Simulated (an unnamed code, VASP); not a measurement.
SiO2: VASP beside the unnamed code

```
Si O
1.0
     4.89740    0.00000   -0.02245
     0.00000    8.13539    0.00000
    -2.42846    0.00000    4.41242
Si O
4 8
Direct
  0.56661 0.93845 0.32757
  0.43339 0.43845 0.67243
  0.23907 0.06405 0.67246
  0.76093 0.56405 0.32754
  0.87056 0.05329 0.43861
  0.12944 0.55329 0.56139
  0.30149 0.00126 0.00002
  0.56803 0.44921 0.43857
  0.34607 0.25125 0.69214
  0.69851 0.50126 0.99998
  0.43197 0.94921 0.56143
  0.65393 0.75125 0.30786
```

Alike in both runs: functional LDA; k mesh 6 × 4 × 6; occupations gaussian, width 0.02 eV; no spin polarisation.

The unnamed code relaxed the structure, and its values are those at the end. VASP's run is a single point on that final structure, the one shown.

|  | VASP | unnamed code |
| --- | --- | --- |
| version | VASP 6.6.1 | unnamed code |
| potentials or method | VASP PAW LDA potentials, release 64 (Si, O), cutoff 600 eV | scalar-relativistic, plane waves, PAW |
| valence electrons in the cell | 64 | 64 |

VASP gave:

| Property | Result |
| --- | --- |
| gap on the k mesh at the Fermi level (eV) | 5.55 |
| least direct gap on the mesh (eV) | 5.55 |
| pressure (GPa) | 0.1 |
| rms of the force components (eV/Å) | 0.010 |

Q: Estimate the unnamed code's values.

A: gap on the k mesh at the Fermi level (eV): 5.56; least direct gap on the mesh (eV): 5.56; pressure (GPa): 0.0; rms of the force components (eV/Å): 0.000.

The unnamed code warns that its potentials were made for another functional, while VASP's fit it. LDA's correlation is that of Perdew and Zunger in VASP and of Perdew and Wang (1992) in the unnamed code.

Run times:

- unnamed code: 6.7 min of wall time on 8 threads of an AMD EPYC 7R43 (Zen 3), started by `dft run input.yaml --threads 8 --pin off --max-ram 22528MiB --backend cpu --events-out ev --progress --plain --runs-dir out`.

Each time is that of a single run on a shared host, so it is rough. The unnamed code's time covers its whole relaxation, of 33 steps. The unnamed code was a development build. These times show the scale of the cost.
